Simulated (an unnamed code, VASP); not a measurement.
# MgSi in VASP and in the unnamed code

```
Mg Si
1.0
     2.91207   -0.02224   -0.01161
    -0.02224    2.91161   -0.00095
    -0.01637   -0.00134    4.06686
Mg Si
1 1
Direct
  0.06399 0.97887 0.99167
  0.52344 0.49664 0.47652
```

Alike in both runs: task single point; functional PBEsol; k mesh 7 × 7 × 5; no spin polarisation.

|  | VASP | unnamed code |
| --- | --- | --- |
| version | VASP 6.6.1 | unnamed code |
| potentials or method | VASP PAW PBE potentials, release 64 (Mg, Si), cutoff 520 eV | plane waves, PAW |
| occupations | methfessel-paxton of order 1, width 0.1 eV | cold, width 0.1 eV |
| valence electrons in the cell | 6 | 14 |

|  | VASP | unnamed code | unnamed code less VASP |
| --- | --- | --- | --- |
| pressure (GPa) | -1.2 | -1.2 | +0.03 |
| traceless stress, the component that is largest in VASP (GPa) | 3.08 | 3.00 | -0.084 |
| rms of the force components (eV/Å) | 0.214 | 0.213 | -0.0011 |

VASP's potentials were made for PBE, not for PBEsol. Atom by atom the forces differ by 0.001 eV/Å (rms over components). VASP's potentials hold 6 valence electrons a cell and the unnamed code's 14, so a difference there can come from the potentials and not from the codes. The unnamed code's warnings: stress scf threshold loose.
